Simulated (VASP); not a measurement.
Cu2O: single point with r2SCAN

The system is Cu2O.

```
O Cu
1.0
     0.00000    2.55928    2.55928
     2.55928    0.00000    2.55928
     2.55928    2.55928    0.00000
O Cu
1 2
Direct
  0.00000 0.00000 0.00000
  0.25000 0.25000 0.25000
  0.75000 0.75000 0.75000
```

This cell differs from its parent crystal: strain +0.5%.

```yaml
Program: VASP 6.6.1
Task: single point
Functional: r2SCAN
Potentials_or_basis: VASP PAW PBE potentials, release 64 (O, Cu)
Cutoff: 660 eV
k_mesh: 8 × 8 × 8
Occupations: fermi-dirac, width 0.02 eV
Spin: no spin polarisation
Dipole_correction: no
Further_INCAR_settings: ALGO = Normal; EDIFF = 1e-06; NBANDS = 21
```

```yaml
Pressure: -1.7 GPa
Band_gap_on_the_k_mesh: zero (bands 14 and 15 overlap by 0.07 eV)
```

Levels at points of the mesh, in eV from the Fermi level:
| k point | band 10 | band 11 | band 12 | band 13 | band 14 | band 15 | band 16 | band 17 | band 18 | band 19 |
| --- | --- | --- | --- | --- | --- | --- | --- | --- | --- | --- |
| (0.00, 0.00, 0.00) | -0.88 | -0.37 | -0.37 | -0.06 | -0.06 | -0.06 | 8.45 | 8.45 | 8.45 | 14.98 |
| (0.50, 0.00, 0.00) | -1.54 | -1.54 | -1.22 | 0.01 | 0.01 | 1.22 | 4.13 | 9.53 | 9.53 | 12.61 |
| (0.50, 0.50, 0.00) | -1.13 | -1.13 | -0.82 | -0.60 | -0.41 | 2.64 | 5.72 | 6.79 | 8.91 | 8.91 |

Run time: 3.9 min on 1 thread of Intel Xeon 8259CL (shared host), peak memory 0.18 GiB.

Caveat: the cell differs from its parent crystal (strain +0.5%); the structure was generated, so it needn't be the stable form of Cu2O; semilocal functionals underestimate gaps, and a narrow one can read as zero; the PAW data sets were made with another functional, which shifts forces and pressure a little.
